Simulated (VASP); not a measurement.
## Li2ClF: single point with PBE

Crystal: Li2ClF.

```
CELL_PARAMETERS angstrom
3.34315 0.00000 0.00000
0.00000 3.34315 0.00000
0.00000 0.00000 4.52536
ATOMIC_POSITIONS crystal
F 0.00000 0.00000 0.00000
Li 0.00000 0.00000 0.50000
Li 0.50000 0.50000 0.00000
Cl 0.50000 0.50000 0.50000
```

This cell differs from its parent crystal: uniaxial z strain -1.7%.

- Program: VASP 6.6.1
- Task: single point
- Functional: PBE
- Potentials or basis: VASP PAW PBE potentials, release 64 (F, Li_sv, Cl)
- Cutoff: 520 eV
- k mesh: 8 × 8 × 6
- Occupations: fermi-dirac, width 0.02 eV
- Spin: no spin polarisation

```json
{"Band gap on the k mesh": "6.63 eV"}
```

Levels at points of the mesh, in eV from the valence-band top:
| k point | band 8 | band 9 | band 10 | band 11 | band 12 | band 13 |
| --- | --- | --- | --- | --- | --- | --- |
| (0.00, 0.00, 0.00) | -0.23 | -0.02 | -0.02 | 7.00 | 9.53 | 10.30 |
| (0.50, 0.00, 0.00) | -1.24 | -0.57 | -0.04 | 8.90 | 9.72 | 9.88 |
| (0.50, 0.50, 0.00) | -1.04 | -0.87 | -0.87 | 9.19 | 10.43 | 10.43 |
| (0.00, 0.00, 0.50) | -0.70 | -0.47 | -0.47 | 9.42 | 9.70 | 9.97 |
| (0.50, 0.00, 0.50) | -0.41 | -0.20 | 0.00 | 6.63 | 8.75 | 10.76 |
| (0.50, 0.50, 0.50) | -1.52 | -1.07 | -0.98 | 9.39 | 9.39 | 10.11 |

Run time: 92 s on 1 thread of Oxide Virtual Turin-like Processor, on a shared host, peak memory 0.16 GiB.

Caveat: the cell differs from its parent crystal (uniaxial z strain -1.7%). A k mesh can miss the band edges.
